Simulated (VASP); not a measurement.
# TaTeSe in VASP: further runs

Runs on TaTeSe. Level: PBE+D3(BJ). Tasks: single point.

All numbers are computed with VASP 6.6.1; they aren't measurements. Logs are shortened: lines on timing, memory, paths and dates and some standing lists are left out, and cuts for length are marked.

### Step 1. The cell of the first run

The cell holds a slab with vacuum, 3 atoms: a = 3.549 Å, b = 3.549 Å, c = 32.000 Å, α = 90.00°, β = 90.00°, γ = 120.00°.

### Step 2. Single point, PBE+D3(BJ)

Contents of INCAR:

```
PREC = Accurate
ENCUT = 400
EDIFF = 1E-6
ISMEAR = 0
SIGMA = 0.1
LREAL = False
LASPH = True
NELM = 120
ALGO = Normal
ISIF = 2
LWAVE = False
LCHARG = False
LDIPOL = True
IDIPOL = 3
DIPOL = 0.5 0.5 0.500
GGA = PE
IVDW = 12
NBANDS = 18
GGA_COMPAT = False
NELMDL = -8
```

Contents of KPOINTS:

```
Automatic mesh
0
Gamma
  15 15 1
```

Contents of POSCAR:

```
TaTeSe
1.0
    3.5490000000      0.0000000000      0.0000000000
   -1.7745000000      3.0735241580      0.0000000000
    0.0000000000      0.0000000000     32.0000000000
Ta Se Te
1 1 1
Direct
    0.0000000000      0.0000000000      0.5034092172
    0.3333333333      0.6666666667      0.5559498340
    0.6666666667      0.3333333333      0.4408873340
```

Potentials or basis: VASP PAW PBE potentials, release 64 (Ta_pv, Se, Te).

On the command line:

```sh
cat potpaw_PBE.64/Ta_pv/POTCAR potpaw_PBE.64/Se/POTCAR potpaw_PBE.64/Te/POTCAR > POTCAR
mpirun -np 1 vasp_std > vasp.out
```

OUTCAR:

```text
PREC = Accurate
   ENCUT = 400
   EDIFF = 1E-6
   ISMEAR = 0
   LREAL = False
   LASPH = True
   NELM = 120
   ISIF = 2
   GGA = PE
   IVDW = 12
   NELMDL = -8
 IVDW          = 12

 ion  position               nearest neighbor table
   1  0.000  0.000  0.503-   2 2.65   2 2.65   2 2.65   3 2.86   3 2.86   3 2.86
   2  0.333  0.667  0.556-   1 2.65   1 2.65   1 2.65
   3  0.667  0.333  0.441-   1 2.86   1 2.86   1 2.86

  LATTYP: Found a hexagonal cell.
 ALAT       =     3.5490000000
 C/A-ratio  =     9.0166244012

  Lattice vectors:

 A1 = (   3.5490000000,   0.0000000000,   0.0000000000)
 A2 = (  -1.7745000000,   3.0735241580,   0.0000000000)
 A3 = (   0.0000000000,   0.0000000000,  32.0000000000)

Analysis of symmetry for initial positions (statically):
=====================================================================
 Subroutine PRICEL returns:
 Original cell was already a primitive cell.

 Routine SETGRP: Setting up the symmetry group for a
 hexagonal supercell.

 Subroutine GETGRP returns: Found  6 space group operations
 (whereof  6 operations were pure point group operations)
 out of a pool of 24 trial point group operations.

The static configuration has the point symmetry C_3v.

Analysis of symmetry for dynamics (positions and initial velocities):
=====================================================================
 Subroutine PRICEL returns:
 Original cell was already a primitive cell.

 Routine SETGRP: Setting up the symmetry group for a
 hexagonal supercell.

 Subroutine GETGRP returns: Found  6 space group operations
 (whereof  6 operations were pure point group operations)
 out of a pool of 24 trial point group operations.

The dynamic configuration has the point symmetry C_3v.

 Subroutine INISYM returns: Found  6 space group operations
 (whereof  6 operations are pure point group operations),
 and found     1 'primitive' translations

----------------------------------------------------------------------------------------

                                     Primitive cell

  volume of cell :     349.0540

  direct lattice vectors                    reciprocal lattice vectors
     3.549000000  0.000000000  0.000000000     0.281769513  0.162679704  0.000000000
    -1.774500000  3.073524158  0.000000000     0.000000000  0.325359408  0.000000000
     0.000000000  0.000000000 32.000000000     0.000000000  0.000000000  0.031250000

  length of vectors
     3.549000000  3.549000000 32.000000000     0.325359408  0.325359408  0.031250000

[... 89 lines left out ...]
   ISYM   =      2    0-nonsym 1-usesym 2-fastsym
   POTIM  = 0.5000    time-step for ionic-motion
   TEBEG  =    0.0;   TEEND  =   0.0 temperature during run
   PSTRESS=    0.0 pullay stress
   NELECT =      23.0000    total number of electrons
   NUPDOWN=      -1.0000    fix difference up-down
   EMIN   =  10.00;   EMAX   =-10.00  energy-range for DOS
   EFERMI =   0.00;   METHOD = LEGACY
   ISMEAR =     0;   SIGMA  =   0.10  broadening in eV -4-tet -1-fermi 0-gaus
   EFERMI_NEDOS =   21; number of points for ismear=-14 and -15
   IALGO  =     38    algorithm
   IMIX   =      4    mixing-type and parameters
     AMIX     =   0.40;   BMIX     =  1.00
     AMIX_MAG =   1.60;   BMIX_MAG =  1.00
  volume/ion in A,a.u.               =     116.35       785.18
  Fermi-wavevector in a.u.,A,eV,Ry     =   0.661231  1.249546  5.948828  0.437227
  Thomas-Fermi vector in A             =   1.733926
   LORBIT       =      0    0 simple, 1 ext, 2 COOP (PROOUT), +10 PAW based schemes
   GGA     = PE    functional components
   LHFCALC =     F    Hartree Fock is set to
   AEXX    =    0.0000 exact exchange contribution
   IVDW    =    12    specifies the selected vdW correction
   LEPSILON=     F    determine dielectric tensor
   LRPA    =     F    only Hartree local field effects (RPA)
 non-spin polarized calculation
 Gauss-broadening in eV      SIGMA  =   0.10
  energy-cutoff  :      400.00
  volume of cell :      349.05
 maximum number of plane-waves:      6384
 NGX is ok and might be reduce to    24
   NGX = 11   NGY = 11   NGZ =105

 number of electron      23.0000005 magnetization

 dipolmoment           0.000000      0.000000      0.034618 electrons x Angstroem

 Free energy of the ion-electron system (eV)
  ---------------------------------------------------
  ext. energy  EPLUGINS =         0.00000000
  ---------------------------------------------------
  free energy    TOTEN  =       -19.97985410 eV

  energy without entropy =      -19.96374281  energy(sigma->0) =      -19.97179845

 E-fermi :  -2.3079     XC(G=0):  -2.5473

 val. band max:       -2.3280760748   @ k =   0.3333   0.1333   0.0000
 cond. band min:      -2.2891147473   @ k =   0.1333   0.0667   0.0000
 fundamental gap:      0.0389613276
 Fermi energy:        -2.3078839203

 k-point     1 :       0.0000    0.0000    0.0000
  band No.  band energies     occupation
      1     -37.5107      2.00000
      2     -37.5107      2.00000
      3     -37.4593      2.00000
      4     -16.2014      2.00000
      5     -14.7788      2.00000
      6      -8.0577      2.00000
[... 481 lines left out ...]
      5     -12.9953      2.00000
      6      -7.8289      2.00000
[... 10 lines left out ...]
     17       2.5934      0.00000
     18       3.4324      0.00000

 [... further k-points ...]

------------------------ aborting loop because EDIFF is reached ----------------------------------------

 vacuum level on the upper side and lower side of the slab       (xc-potential included)         0.275        -0.288

 Edisp (eV)   -1.00212

 E8    (eV) :    -0.4949

  FORCE on cell =-STRESS in cart. coord.  units (eV):
  Direction    XX          YY          ZZ          XY          YZ          ZX
  --------------------------------------------------------------------------------------
  -------------------------------------------------------------------------------------
  Total      -1.75211    -1.75211    -3.57432     0.00000    -0.00000     0.00000
  in kB      -8.04227    -8.04227   -16.40631     0.00000    -0.00000     0.00000
  external pressure =      -10.83 kB  Pullay stress =        0.00 kB

 VOLUME and BASIS-vectors are now :
 -----------------------------------------------------------------------------
  energy-cutoff  :      400.00
  volume of cell :      349.05
      direct lattice vectors                 reciprocal lattice vectors
     3.549000000  0.000000000  0.000000000     0.281769513  0.162679704  0.000000000
    -1.774500000  3.073524158  0.000000000     0.000000000  0.325359408  0.000000000
     0.000000000  0.000000000 32.000000000     0.000000000  0.000000000  0.031250000

 POSITION                                       TOTAL-FORCE (eV/Angst)
 -----------------------------------------------------------------------------------
      0.00000      0.00000     16.10909         0.000000     -0.000000     -0.131366
     -0.00000      2.04902     17.79039        -0.000000     -0.000000     -0.893228
      1.77450      1.02451     14.10839        -0.000000      0.000000      1.024593
 -----------------------------------------------------------------------------------
    total drift:                                0.000000     -0.000000     -0.000343

  FREE ENERGIE OF THE ION-ELECTRON SYSTEM (eV)
  ---------------------------------------------------
  free  energy   TOTEN  =       -20.9819742469 eV

  energy  without entropy=      -20.9658629572  energy(sigma->0) =      -20.97391860

 vacuum level on the upper side and lower side of the slab         2.439         1.865
```

stdout:

```text
POSCAR found type information on POSCAR TaSeTe
 POSCAR found :  3 types and       3 ions
 scaLAPACK will be used
 LDA part: xc-table for (Slater+PW92), standard interpolation
 POSCAR, INCAR and KPOINTS ok, starting setup
 FFT: planning ... GRIDC
 FFT: planning ... GRID_SOFT
 FFT: planning ... GRID
 WAVECAR not read
 entering main loop
```

Run time: 3.6 min. Hardware: 1 thread of Intel Xeon (Emerald Rapids), shared host; peak memory 0.42 GiB.

Results:

```yaml
Free_energy: -20.9820 eV
Largest_force: 1.025 eV/Å
Band_gap_on_the_k_mesh: zero (an odd number of electrons rules out a gap without spin polarisation)
Dispersion_energy_per_atom: -0.334 eV
```

Forces on the atoms (eV/Å):
```
Ta   0.000  0.000 -0.131
Se   0.000  0.000 -0.893
Te   0.000  0.000  1.025
```

Caveat: spin-orbit coupling is left out, which moves the levels of the heavy elements; an odd number of electrons without spin polarisation forces a metal; a magnetic or distorted state may lie lower.

### Step 3. Single point, PBE+D3(BJ)

This run uses another cell than the first one.

Contents of INCAR:

```
PREC = Accurate ; ENCUT = 400
EDIFF = 1E-6 ; ISMEAR = 0
SIGMA = 0.1 ; LREAL = F
LASPH = T ; NELM = 120
ALGO = Normal ; ISIF = 2
LWAVE = F ; LCHARG = T
LDIPOL = T ; IDIPOL = 3
DIPOL = 0.5 0.5 0.500 ; GGA = PE
IVDW = 12 ; LELF = T
LVHAR = T ; LVACPOTAV = T
NBANDS = 18 ; GGA_COMPAT = F
NELMDL = -8
```

Contents of KPOINTS:

```
regular mesh
0
Gamma
  15 15 1
```

Contents of POSCAR:

```
TaTeSe
1.0
    3.6440000000      0.0000000000      0.0000000000
   -1.8220000000      3.1557965714      0.0000000000
    0.0000000000      0.0000000000     32.0000000000
Ta Se Te
1 1 1
Direct
    0.0000000000      0.0000000000      0.5034092172
    0.3333333333      0.6666666667      0.5559498340
    0.6666666667      0.3333333333      0.4408873340
```

Potentials or basis: VASP PAW PBE potentials, release 64 (Ta_pv, Se, Te).

On the command line:

```sh
cat potpaw_PBE.64/Ta_pv/POTCAR potpaw_PBE.64/Se/POTCAR potpaw_PBE.64/Te/POTCAR > POTCAR
mpirun -np 1 vasp_std > vasp.out
```

Wall time 2.8 min (1 thread of Intel Xeon (Emerald Rapids), shared host); peak memory 0.42 GiB.

Results (log left out):

| Quantity | Value |
| --- | --- |
| Free energy | -20.8381 eV |
| Largest force | 1.421 eV/Å |
| Band gap on the k mesh | zero (an odd number of electrons rules out a gap without spin polarisation) |
| Dispersion energy per atom | -0.316 eV |

Forces on the atoms (eV/Å):
```
Ta   0.000  0.000 -0.052
Se   0.000  0.000 -1.369
Te   0.000  0.000  1.421
```

Levels at points of the mesh, in eV from the Fermi level:
| k point | band 7 | band 8 | band 9 | band 10 | band 11 | band 12 | band 13 | band 14 | band 15 | band 16 |
| --- | --- | --- | --- | --- | --- | --- | --- | --- | --- | --- |
| (0.00, 0.00, 0.00) | -2.49 | -2.43 | -2.43 | -0.01 | 0.25 | 0.25 | 0.56 | 0.56 | 3.25 | 3.45 |

Caveat: spin-orbit coupling is left out, which moves the levels of the heavy elements; an odd number of electrons without spin polarisation forces a metal; a magnetic or distorted state may lie lower.

(Part 1 of 2 ends here.)

The gap in the log of VASP goes by the Fermi energy; the results here count the filled bands.